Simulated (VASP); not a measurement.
ZnS: single point with r2SCAN

The system is ZnS.

```
CELL_PARAMETERS angstrom
3.78718 0.00000 0.00000
-1.89359 3.27980 0.00000
0.00000 0.00000 6.26530
ATOMIC_POSITIONS crystal
Zn 0.33333 0.66667 0.00540
Zn 0.66667 0.33333 0.50540
S 0.33333 0.66667 0.37960
S 0.66667 0.33333 0.87960
```

This cell differs from its parent crystal: in-plane strain -0.005.

```
Program             : VASP 6.6.1
Task                : single point
Functional          : r2SCAN
Potentials or basis : VASP PAW PBE potentials, release 64 (Zn, S)
Cutoff              : 550 eV
k mesh              : 6 × 6 × 4
Occupations         : gaussian, width 0.01 eV
Spin                : no spin polarisation
```

* Pressure: 0.6 GPa
* Largest force: 0.070 eV/Å
* Band gap on the k mesh: 2.80 eV

Forces in eV/Å, atoms in the order of the input:
```
Zn   0.000  0.000  0.070
Zn   0.000  0.000  0.070
S    0.000  0.000 -0.070
S    0.000  0.000 -0.070
```

Stress tensor (GPa, compression positive):
```
 1.00  0.00  0.00
 0.00  1.00  0.00
 0.00  0.00 -0.25
```

Levels at points of the mesh, in eV from the valence-band top:
```
           k point  band 15  band 16  band 17  band 18  band 19  band 20  band 21  band 22
(0.00, 0.00, 0.00)    -0.91    -0.12     0.00     0.00     2.80     3.68     6.82     6.82
(0.50, 0.00, 0.00)    -3.39    -2.32    -1.76    -0.94     4.06     4.77     5.40     7.38
(0.00, 0.00, 0.50)    -0.47    -0.47    -0.47    -0.47     4.16     4.16     7.28     7.28
(0.50, 0.00, 0.50)    -1.73    -1.73    -1.68    -1.68     3.94     3.94     5.63     5.63
```

Wall time 2.9 min on 1 thread of Intel Xeon 8481C (shared host), peak memory 0.22 GiB.

Caveat: the cell differs from its parent crystal (in-plane strain -0.005); the PAW data sets were made with another functional, which shifts forces and pressure a little.
